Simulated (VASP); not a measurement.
# C (Im-3m) in VASP: single point with r2SCAN

Aim: the single point of C with r2SCAN.

Everything below comes from runs of VASP 6.6.1. Logs are shortened: lines on timing, memory, paths and dates and some standing lists are left out, and cuts for length are marked.

### Step 1. The cell of the first run

It takes space group Im-3m (No. 229, cubic). Conventional cell: a = 5.363 Å, b = 5.363 Å, c = 5.363 Å, α = 90.00°, β = 90.00°, γ = 90.00°.

### Step 2. Single point, r2SCAN

POSCAR

```
C
1.0
   -2.6815120000      2.6815120000      2.6815120000
    2.6815120000     -2.6815120000      2.6815120000
    2.6815120000      2.6815120000     -2.6815120000
C
1
Direct
    0.0000000000      0.0000000000      0.0000000000
```

INCAR.step1

```
SYSTEM = C
ALGO     = Normal         ! electronic algorithm
EDIFF    = 1E-5           ! SCF threshold, eV
ENCUT    = 660            ! plane-wave cutoff, eV
GGA      = PE             ! functional
GGA_COMPAT= .False.      
ISMEAR   = -1             ! smearing method
LASPH    = .True.         ! aspherical terms in the spheres
LCHARG   = .False.        ! write CHGCAR
LREAL    = .False.        ! projectors in reciprocal space
LWAVE    = .True.         ! write WAVECAR
NBANDS   = 8              ! bands
NELM     = 120            ! most SCF steps
PREC     = Accurate       ! precision mode
SIGMA    = 0.1            ! smearing width, eV
```

INCAR.step2

```
SYSTEM = C
ALGO     = Normal         ! electronic algorithm
EDIFF    = 1E-6           ! SCF threshold, eV
ENCUT    = 660            ! plane-wave cutoff, eV
GGA_COMPAT= .False.      
ISIF     = 2              ! what is computed and relaxed
ISMEAR   = -1             ! smearing method
ISTART   = 1            
LASPH    = .True.         ! aspherical terms in the spheres
LCHARG   = .False.        ! write CHGCAR
LMIXTAU  = .True.       
LREAL    = .False.        ! projectors in reciprocal space
LWAVE    = .False.        ! write WAVECAR
METAGGA  = R2SCAN         ! meta-GGA
NBANDS   = 8              ! bands
NELM     = 120            ! most SCF steps
PREC     = Accurate       ! precision mode
SIGMA    = 0.1            ! smearing width, eV
```

KPOINTS

```
k-points
0
Gamma
  9 9 9
  0 0 0
```

Potentials or basis: VASP PAW PBE potentials, release 64 (C).

Started as:

```sh
> cat potpaw_PBE.64/C/POTCAR > POTCAR
> cp INCAR.step1 INCAR
> mpirun -np 1 vasp_std > vasp.out
> cp INCAR.step2 INCAR
> mpirun -np 1 vasp_std > vasp.out
```

OUTCAR:

```text
SYSTEM = C
   EDIFF = 1E-6
   ENCUT = 660
   ISIF = 2
   ISMEAR = -1
   ISTART = 1
   LASPH = .True.
   LREAL = .False.
   METAGGA = R2SCAN
   NELM = 120
   PREC = Accurate

 ion  position               nearest neighbor table
   1  0.000  0.000  0.000-

  LATTYP: Found a body centered cubic cell.
 ALAT       =     5.3630240000

  Lattice vectors:

 A1 = (  -2.6815120000,   2.6815120000,   2.6815120000)
 A2 = (   2.6815120000,  -2.6815120000,   2.6815120000)
 A3 = (   2.6815120000,   2.6815120000,  -2.6815120000)

Analysis of symmetry for initial positions (statically):
=====================================================================
 Subroutine PRICEL returns:
 Original cell was already a primitive cell.

 Routine SETGRP: Setting up the symmetry group for a
 body centered cubic supercell.

 Subroutine GETGRP returns: Found 48 space group operations
 (whereof 48 operations were pure point group operations)
 out of a pool of 48 trial point group operations.

The static configuration has the point symmetry O_h .

Analysis of symmetry for dynamics (positions and initial velocities):
=====================================================================
 Subroutine PRICEL returns:
 Original cell was already a primitive cell.

 Routine SETGRP: Setting up the symmetry group for a
 body centered cubic supercell.

 Subroutine GETGRP returns: Found 48 space group operations
 (whereof 48 operations were pure point group operations)
 out of a pool of 48 trial point group operations.

The dynamic configuration has the point symmetry O_h .

 Subroutine INISYM returns: Found 48 space group operations
 (whereof 48 operations are pure point group operations),
 and found     1 'primitive' translations

----------------------------------------------------------------------------------------

                                     Primitive cell

  volume of cell :      77.1257

  direct lattice vectors                    reciprocal lattice vectors
    -2.681512000  2.681512000  2.681512000     0.000000000  0.186461966  0.186461966
     2.681512000 -2.681512000  2.681512000     0.186461966  0.000000000  0.186461966
     2.681512000  2.681512000 -2.681512000     0.186461966  0.186461966  0.000000000

  length of vectors
     4.644515025  4.644515025  4.644515025     0.263697042  0.263697042  0.263697042

  position of ions in fractional coordinates (direct lattice)
[... 71 lines left out ...]
   ISPIN  =      1    spin polarized calculation?
   LNONCOLLINEAR =      F non collinear calculations
   LSORBIT =      F    spin-orbit coupling
   LASPH  =      T    aspherical Exc in radial PAW
   ENCUT  =  660.0 eV  48.51 Ry    6.96 a.u.   9.73  9.73  9.73*2*pi/ulx,y,z
   NELM   =    120;   NELMIN=  2; NELMDL=  0     # of ELM steps
   EDIFF  = 0.1E-05   stopping-criterion for ELM
   LREAL  =      F    real-space projection
   EDIFFG = 0.1E-04   stopping-criterion for IOM
   NSW    =      0    number of steps for IOM
   IBRION =     -1    ionic relax: 0-MD 1-quasi-New 2-CG
   NFREE  =      0    steps in history (QN), initial steepest desc. (CG)
   ISIF   =      2    stress and relaxation
   ISYM   =      2    0-nonsym 1-usesym 2-fastsym
   POTIM  = 0.5000    time-step for ionic-motion
   TEBEG  =    0.0;   TEEND  =   0.0 temperature during run
   PSTRESS=    0.0 pullay stress
   NELECT =       4.0000    total number of electrons
   NUPDOWN=      -1.0000    fix difference up-down
   EMIN   =  10.00;   EMAX   =-10.00  energy-range for DOS
   EFERMI =   0.00;   METHOD = LEGACY
   ISMEAR =    -1;   SIGMA  =   0.10  broadening in eV -4-tet -1-fermi 0-gaus
   EFERMI_NEDOS =   21; number of points for ismear=-14 and -15
   IALGO  =     38    algorithm
   IMIX   =      4    mixing-type and parameters
     AMIX     =   0.40;   BMIX     =  1.00
     AMIX_MAG =   1.60;   BMIX_MAG =  1.00
  volume/ion in A,a.u.               =      77.13       520.47
  Fermi-wavevector in a.u.,A,eV,Ry     =   0.610513  1.153703  5.071251  0.372726
  Thomas-Fermi vector in A             =   1.666101
   LORBIT       =      0    0 simple, 1 ext, 2 COOP (PROOUT), +10 PAW based schemes
   METAGGA = R2SCAN    functional components
   LHFCALC =     F    Hartree Fock is set to
   AEXX    =    0.0000 exact exchange contribution
   IVDW    =     0    specifies the selected vdW correction
   LEPSILON=     F    determine dielectric tensor
   LRPA    =     F    only Hartree local field effects (RPA)
 non-spin polarized calculation
  energy-cutoff  :      660.00
  volume of cell :       77.13
 maximum number of plane-waves:      3043
   NGX = 19   NGY = 19   NGZ = 19

 number of electron       4.0000000 magnetization

 Free energy of the ion-electron system (eV)
  ---------------------------------------------------
  ext. energy  EPLUGINS =         0.00000000
  ---------------------------------------------------
  free energy    TOTEN  =        -0.71411655 eV

  energy without entropy =       -0.45807102  energy(sigma->0) =       -0.58609379

 E-fermi :  -4.3476     XC(G=0):  -4.0582

 val. band max:       -4.3561762546   @ k =   0.1111   0.1111   0.1111
 cond. band min:      -4.3428274911   @ k =  -0.4444   0.4444   0.4444
 fundamental gap:      0.0133487636
 Fermi energy:        -4.3475747606

 k-point     1 :       0.0000    0.0000    0.0000
  band No.  band energies     occupation
      1     -13.5761      2.00000
      2      -4.0083      0.06502
      3      -4.0083      0.06502
      4      -4.0083      0.06502
      5       0.5124      0.00000
      6       8.2323      0.00000
      7       8.2323      0.00000
      8       8.2323      0.00000
[... 243 lines left out ...]
 k-point    24 :      -0.4444   -0.4444    0.1111
  band No.  band energies     occupation
      1     -13.4710      2.00000
      2      -4.5204      1.69832
      3      -4.2512      0.55238
      4      -4.0915      0.14342
      5       3.3917      0.00000
      6       3.4388      0.00000
      7       5.3948      0.00000
      8       7.1618      0.00000

 [... further k-points ...]
[... 5 lines left out ...]
  --------------------------------------------------------------------------------------
  -------------------------------------------------------------------------------------
  Total       -0.6276926     -0.6276926     -0.6276926     -0.0000000     -0.0000000     -0.0000000
  in kB      -13.0394218    -13.0394218    -13.0394218     -0.0000000     -0.0000000     -0.0000000
  external PRESSURE =     -13.0394218 kB  Pullay stress =       0.0000000 kB

 VOLUME and BASIS-vectors are now :
 -----------------------------------------------------------------------------
  energy-cutoff  :      660.00
  volume of cell :       77.13
      direct lattice vectors                 reciprocal lattice vectors
    -2.681512000  2.681512000  2.681512000     0.000000000  0.186461966  0.186461966
     2.681512000 -2.681512000  2.681512000     0.186461966  0.000000000  0.186461966
     2.681512000  2.681512000 -2.681512000     0.186461966  0.186461966  0.000000000

 POSITION                                       TOTAL-FORCE (eV/Angst)
 -----------------------------------------------------------------------------------
      0.00000      0.00000      0.00000         0.000000      0.000000     -0.000000
 -----------------------------------------------------------------------------------
    total drift:                               -0.000000      0.000000     -0.000000

  FREE ENERGIE OF THE ION-ELECTRON SYSTEM (eV)
  ---------------------------------------------------
  free  energy   TOTEN  =        -0.7141165522 eV

  energy  without entropy=       -0.4580710249  energy(sigma->0) =       -0.58609379
```

Run time: 79 s. Hardware: 1 thread of Intel Xeon 8481C, shared host; peak memory 0.25 GiB.

What came out:

```
Free energy            : -0.7141 eV
Pressure               : -1.3 GPa
Band gap on the k mesh : zero (bands 2 and 3 overlap by 0.39 eV)
```

Caveat: the nearest neighbours stand farther apart than a usual bond; the PAW data sets were made with another functional, which shifts forces and pressure a little.
